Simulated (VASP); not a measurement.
# HfB: single point with PBE

Crystal: HfB.

```
CELL_PARAMETERS angstrom
0.00000 2.42516 2.42516
2.42516 0.00000 2.42516
2.42516 2.42516 0.00000
ATOMIC_POSITIONS crystal
Hf 0.00000 0.00000 0.00000
B 0.50000 0.50000 0.50000
```

| Quantity | Value |
| --- | --- |
| Program | VASP 6.6.1 |
| Task | single point |
| Functional | PBE |
| Potentials or basis | VASP PAW PBE potentials, release 64 (Hf_pv, B) |
| Cutoff | 500 eV |
| k mesh | 8 × 8 × 8 |
| Occupations | fermi-dirac, width 0.05 eV |
| Spin | no spin polarisation |
| Dipole correction | no |
| Further INCAR settings | ALGO = Normal; EDIFF = 1e-06; NBANDS = 14 |

```yaml
Pressure: -1.6 GPa
```

Levels at points of the mesh, in eV from the Fermi level:
```
           k point  band 5  band 6  band 7  band 8  band 9  band 10
(0.00, 0.00, 0.00)    1.98    1.98    1.98    3.49    3.49     3.49
(0.50, 0.00, 0.00)   -4.56   -1.19   -1.19    5.53    5.53     6.34
(0.50, 0.50, 0.00)   -1.32   -0.82    1.86    1.86    5.27     6.63
```

Wall time 7.1 s on 1 thread of Intel(R) Xeon(R) 6975P-C (Granite Rapids) (shared host), peak memory 0.16 GiB.

Caveat: spin-orbit coupling is left out, which moves the levels of the heavy elements.
